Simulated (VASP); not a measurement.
# Na2PbSe (P4/mmm) in VASP: single point with PBE

Aim: the single point of Na2PbSe with PBE.

Everything below comes from runs of VASP 6.6.1. Logs are shortened: lines on timing, memory, paths and dates and some standing lists are left out, and cuts for length are marked.

### 1 The cell of the first run

Symmetry: P4/mmm, No. 123, tetragonal system. Conventional cell: a = 4.031 Å, b = 4.031 Å, c = 6.378 Å, α = 90.00°, β = 90.00°, γ = 90.00°. Na (site symmetry 4mm) has 2 Na at 2.72 to 3.66 Å and 4 Se at 3.16 Å and 4 Pb at 3.39 Å within 3.7 Å. Pb (site symmetry 4/mmm) has 2 Se at 3.19 Å and 8 Na at 3.39 Å and 4 Pb at 4.03 Å within 4.2 Å. Se (site symmetry 4/mmm) has 8 Na at 3.16 Å and 2 Pb at 3.19 Å and 4 Se at 4.03 Å within 4.2 Å.

The cell was generated, and may not be a known phase.

### 2 Single point, PBE

The input, INCAR:

```
PREC = Accurate ; ENCUT = 500
EDIFF = 1E-6 ; ISMEAR = 0
SIGMA = 0.1 ; LREAL = F
LASPH = T ; NELM = 120
ALGO = Normal ; ISIF = 2
LWAVE = F ; LCHARG = F
GGA = PE ; NBANDS = 25
GGA_COMPAT = F
```

The input, KPOINTS:

```
regular mesh
0
Gamma
  4 4 4
```

The input, POSCAR:

```
Na2PbSe
1.0
    4.0312529289      0.0000000000      0.0000000000
    0.0000000000      4.0312529289      0.0000000000
    0.0000000000      0.0000000000      6.3782584761
Na Pb Se
2 1 1
Direct
    0.0000000000      0.0000000000      0.2865584254
    0.0000000000      0.0000000000      0.7134415746
    0.5000000000      0.5000000000      0.0000000000
    0.5000000000      0.5000000000      0.5000000000
```

Potentials or basis: VASP PAW PBE potentials, release 64 (Na_pv, Pb_d, Se).

On the command line:

```console
> cat potpaw_PBE.64/Na_pv/POTCAR potpaw_PBE.64/Pb_d/POTCAR potpaw_PBE.64/Se/POTCAR > POTCAR
> mpirun -np 1 vasp_std > vasp.out
```

OUTCAR:

```text
PREC = Accurate
   ENCUT = 500
   EDIFF = 1E-6
   ISMEAR = 0
   LREAL = F
   LASPH = T
   NELM = 120
   ISIF = 2
   GGA = PE

 ion  position               nearest neighbor table
   1  0.000  0.000  0.287-   2 2.72   3 3.39   3 3.39   3 3.39   3 3.39
   2  0.000  0.000  0.713-   1 2.72   3 3.39   3 3.39   3 3.39   3 3.39
   3  0.500  0.500  0.000-   4 3.19   4 3.19   1 3.39   2 3.39   1 3.39   2 3.39   1 3.39   2 3.39
                             1 3.39   2 3.39
   4  0.500  0.500  0.500-   3 3.19   3 3.19

  LATTYP: Found a simple tetragonal cell.
 ALAT       =     4.0312529289
 C/A-ratio  =     1.5822025034

  Lattice vectors:

 A1 = (   4.0312529289,   0.0000000000,   0.0000000000)
 A2 = (   0.0000000000,   4.0312529289,   0.0000000000)
 A3 = (   0.0000000000,   0.0000000000,   6.3782584761)

Analysis of symmetry for initial positions (statically):
=====================================================================
 Subroutine PRICEL returns:
 Original cell was already a primitive cell.

 Routine SETGRP: Setting up the symmetry group for a
 simple tetragonal supercell.

 Subroutine GETGRP returns: Found 16 space group operations
 (whereof 16 operations were pure point group operations)
 out of a pool of 16 trial point group operations.

The static configuration has the point symmetry D_4h.

Analysis of symmetry for dynamics (positions and initial velocities):
=====================================================================
 Subroutine PRICEL returns:
 Original cell was already a primitive cell.

 Routine SETGRP: Setting up the symmetry group for a
 simple tetragonal supercell.

 Subroutine GETGRP returns: Found 16 space group operations
 (whereof 16 operations were pure point group operations)
 out of a pool of 16 trial point group operations.

The dynamic configuration has the point symmetry D_4h.

 Subroutine INISYM returns: Found 16 space group operations
 (whereof 16 operations are pure point group operations),
 and found     1 'primitive' translations

----------------------------------------------------------------------------------------

                                     Primitive cell

  volume of cell :     103.6531

  direct lattice vectors                    reciprocal lattice vectors
[... 82 lines left out ...]
   ENCUT  =  500.0 eV  36.75 Ry    6.06 a.u.   7.35  7.35 11.63*2*pi/ulx,y,z
   NELM   =    120;   NELMIN=  2; NELMDL= -5     # of ELM steps
   EDIFF  = 0.1E-05   stopping-criterion for ELM
   LREAL  =      F    real-space projection
   EDIFFG = 0.1E-04   stopping-criterion for IOM
   NSW    =      0    number of steps for IOM
   IBRION =     -1    ionic relax: 0-MD 1-quasi-New 2-CG
   NFREE  =      0    steps in history (QN), initial steepest desc. (CG)
   ISIF   =      2    stress and relaxation
   ISYM   =      2    0-nonsym 1-usesym 2-fastsym
   POTIM  = 0.5000    time-step for ionic-motion
   TEBEG  =    0.0;   TEEND  =   0.0 temperature during run
   PSTRESS=    0.0 pullay stress
   NELECT =      34.0000    total number of electrons
   NUPDOWN=      -1.0000    fix difference up-down
   EMIN   =  10.00;   EMAX   =-10.00  energy-range for DOS
   EFERMI =   0.00;   METHOD = LEGACY
   ISMEAR =     0;   SIGMA  =   0.10  broadening in eV -4-tet -1-fermi 0-gaus
   EFERMI_NEDOS =   21; number of points for ismear=-14 and -15
   IALGO  =     38    algorithm
   IMIX   =      4    mixing-type and parameters
     AMIX     =   0.40;   BMIX     =  1.00
     AMIX_MAG =   1.60;   BMIX_MAG =  1.00
  volume/ion in A,a.u.               =      25.91       174.87
  Fermi-wavevector in a.u.,A,eV,Ry     =   1.129034  2.133565 17.343592  1.274718
  Thomas-Fermi vector in A             =   2.265726
   LORBIT       =      0    0 simple, 1 ext, 2 COOP (PROOUT), +10 PAW based schemes
   GGA     = PE    functional components
   LHFCALC =     F    Hartree Fock is set to
   AEXX    =    0.0000 exact exchange contribution
   IVDW    =     0    specifies the selected vdW correction
   LEPSILON=     F    determine dielectric tensor
   LRPA    =     F    only Hartree local field effects (RPA)
 non-spin polarized calculation
 Gauss-broadening in eV      SIGMA  =   0.10
  energy-cutoff  :      500.00
  volume of cell :      103.65
 maximum number of plane-waves:      2672
 NGX is ok and might be reduce to    30

 number of electron      33.9999994 magnetization

 Free energy of the ion-electron system (eV)
  ---------------------------------------------------
  ext. energy  EPLUGINS =         0.00000000
  ---------------------------------------------------
  free energy    TOTEN  =       -11.64548622 eV

  energy without entropy =      -11.64131797  energy(sigma->0) =      -11.64340210

 E-fermi :   3.1792     XC(G=0):  -8.7864

 val. band max:        3.1171079728   @ k =   0.2500   0.0000   0.0000
 cond. band min:       3.3329999832   @ k =   0.2500   0.2500   0.0000
 fundamental gap:      0.2158920104
 Fermi energy:         3.1792426621

 k-point     1 :       0.0000    0.0000    0.0000
  band No.  band energies     occupation
      1     -21.0434      2.00000
      2     -20.8983      2.00000
      3     -20.8983      2.00000
      4     -20.8763      2.00000
      5     -20.8763      2.00000
      6     -20.8698      2.00000
[... 493 lines left out ...]
     24      10.2877      0.00000
     25      10.2877      0.00000

------------------------ aborting loop because EDIFF is reached ----------------------------------------

  FORCE on cell =-STRESS in cart. coord.  units (eV):
  Direction    XX          YY          ZZ          XY          YZ          ZX
  --------------------------------------------------------------------------------------
  -------------------------------------------------------------------------------------
  Total       -0.0312148     -0.0312148      0.1248212      0.0000000     -0.0000000      0.0000000
  in kB       -0.4824912     -0.4824912      1.9293761      0.0000000     -0.0000000      0.0000000
  external PRESSURE =       0.3214646 kB  Pullay stress =       0.0000000 kB

 VOLUME and BASIS-vectors are now :
 -----------------------------------------------------------------------------
  energy-cutoff  :      500.00
  volume of cell :      103.65
      direct lattice vectors                 reciprocal lattice vectors
     4.031252929  0.000000000  0.000000000     0.248061835  0.000000000  0.000000000
     0.000000000  4.031252929  0.000000000     0.000000000  0.248061835  0.000000000
     0.000000000  0.000000000  6.378258476     0.000000000  0.000000000  0.156782608

 POSITION                                       TOTAL-FORCE (eV/Angst)
 -----------------------------------------------------------------------------------
      0.00000      0.00000      1.82774        -0.000000     -0.000000      0.014605
      0.00000      0.00000      4.55051         0.000000      0.000000     -0.014605
      2.01563      2.01563      0.00000        -0.000000     -0.000000      0.000000
      2.01563      2.01563      3.18913        -0.000000     -0.000000      0.000000
 -----------------------------------------------------------------------------------
    total drift:                                0.000000      0.000000      0.000000

  FREE ENERGIE OF THE ION-ELECTRON SYSTEM (eV)
  ---------------------------------------------------
  free  energy   TOTEN  =       -11.6454862232 eV

  energy  without entropy=      -11.6413179674  energy(sigma->0) =      -11.64340210
```

OSZICAR:

```text
N       E                     dE             d eps       ncg     rms          rms(c)
DAV:   1     0.335612562698E+03    0.33561E+03   -0.16627E+04   900   0.147E+03
DAV:   2     0.164764437974E+02   -0.31914E+03   -0.30906E+03   934   0.400E+02
DAV:   3    -0.112097279933E+02   -0.27686E+02   -0.27269E+02  1155   0.134E+02
DAV:   4    -0.121559830368E+02   -0.94626E+00   -0.94437E+00  1044   0.276E+01
DAV:   5    -0.121854802173E+02   -0.29497E-01   -0.29493E-01  1213   0.494E+00    0.278E+00
DAV:   6    -0.116893943561E+02    0.49609E+00   -0.49850E-01  1143   0.477E+00    0.151E+00
DAV:   7    -0.116503915023E+02    0.39003E-01   -0.20537E-01  1275   0.214E+00    0.809E-01
DAV:   8    -0.116487885422E+02    0.16030E-02   -0.33141E-02  1110   0.122E+00    0.240E-01
DAV:   9    -0.116454070729E+02    0.33815E-02   -0.72261E-03  1133   0.646E-01    0.111E-01
DAV:  10    -0.116454905128E+02   -0.83440E-04   -0.10841E-03  1058   0.163E-01    0.459E-02
DAV:  11    -0.116454864974E+02    0.40154E-05   -0.17730E-04  1199   0.814E-02    0.586E-03
DAV:  12    -0.116454862232E+02    0.27420E-06   -0.59608E-06   906   0.153E-02
   1 F= -.11645486E+02 E0= -.11643402E+02  d E =-.416826E-02
```

It took 39 s on 1 thread of Intel Xeon 8481C, shared host; peak memory 0.22 GiB.

Results:

| Item | Value |
| --- | --- |
| Free energy | -11.6455 eV |
| Pressure | 0.0 GPa |
| Largest force | 0.015 eV/Å |
| Band gap on the k mesh | zero (bands 17 and 18 overlap by 3.19 eV) |

Forces in eV/Å, atoms in the order of the input:
```
Na   0.000  0.000  0.015
Na   0.000  0.000 -0.015
Pb   0.000  0.000  0.000
Se   0.000  0.000  0.000
```

Levels at points of the mesh, in eV from the Fermi level:
```csv
k point,band 13,band 14,band 15,band 16,band 17,band 18,band 19,band 20,band 21,band 22
"(0.00, 0.00, 0.00)",-8.53,-3.82,-0.87,-0.87,2.28,2.53,2.53,3.31,4.69,5.08
"(0.50, 0.00, 0.00)",-7.82,-3.69,-3.18,-1.42,-0.58,2.93,3.48,4.13,4.71,6.74
"(0.50, 0.50, 0.00)",-7.14,-2.84,-2.84,-2.74,-0.56,-0.56,1.75,4.16,4.16,4.37
"(0.00, 0.00, 0.50)",-9.06,-1.36,-0.75,-0.75,-0.38,2.11,2.11,3.24,3.80,5.30
"(0.50, 0.00, 0.50)",-8.29,-3.14,-2.46,-0.95,-0.47,0.74,3.03,5.33,5.35,6.01
"(0.50, 0.50, 0.50)",-7.62,-2.50,-2.50,-1.29,-1.29,-0.63,1.70,2.43,2.88,6.62
```

Caveat: the k points lie up to 0.39 Å⁻¹ apart, too coarse for converged energies and pressures of a metal; spin-orbit coupling is left out, which moves the levels of the heavy elements.

The gap in the log of VASP goes by the Fermi energy; the results here count the filled bands.